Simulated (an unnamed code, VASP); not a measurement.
## Ge3I: VASP beside the unnamed code

```
Ge I
1.0
     6.05374    0.00000    0.00000
     0.00000    4.06042    2.14549
     0.00000   -4.06042    2.14549
Ge I
3 1
Direct
  0.00000 0.26765 0.88384
  0.00000 0.88384 0.26765
  0.50000 0.20785 0.20785
  0.00000 0.59007 0.59007
```

Alike in both runs: task relaxation of cell and atoms; functional PBE; k mesh 3 × 5 × 5; occupations gaussian, width 0.2 eV; no spin polarisation.

```csv
,VASP,unnamed code
version,VASP 6.6.1,unnamed code
potentials or method,"VASP PAW PBE potentials, release 64 (Ge_d, I)","scalar-relativistic, plane waves, PAW"
plane-wave cutoff (eV),600,420
valence electrons in the cell,49,59
```

The unnamed code gave:

* gap on the k mesh at the Fermi level, each at its own relaxed structure (eV): none
* relaxed volume (Å³/atom): 29.09
* relaxed length of the cell vector where the two differ most in proportion (Å): 5.646

Question: Estimate VASP's values.

Answer: gap on the k mesh at the Fermi level, each at its own relaxed structure (eV): none; relaxed volume (Å³/atom): 28.44; relaxed length of the cell vector where the two differ most in proportion (Å): 5.601.

A gap of «none» marks a metal or a gap that the smearing closes. VASP's potentials hold 49 valence electrons a cell and the unnamed code's 59, so a difference there can come from the potentials and not from the codes.

Neither program's run includes spin-orbit coupling.

Run times:

- unnamed code: 99 s of wall time on 1 thread of an Arm Neoverse V2, started by `dft run input.yaml --threads 1 --pin off --max-ram 2560MiB --backend cpu --events-out ev --progress --plain --runs-dir out`.

Each run was timed once on a shared host, so it is rough. The unnamed code's time covers its whole relaxation, of 15 steps. The unnamed code was a development build.
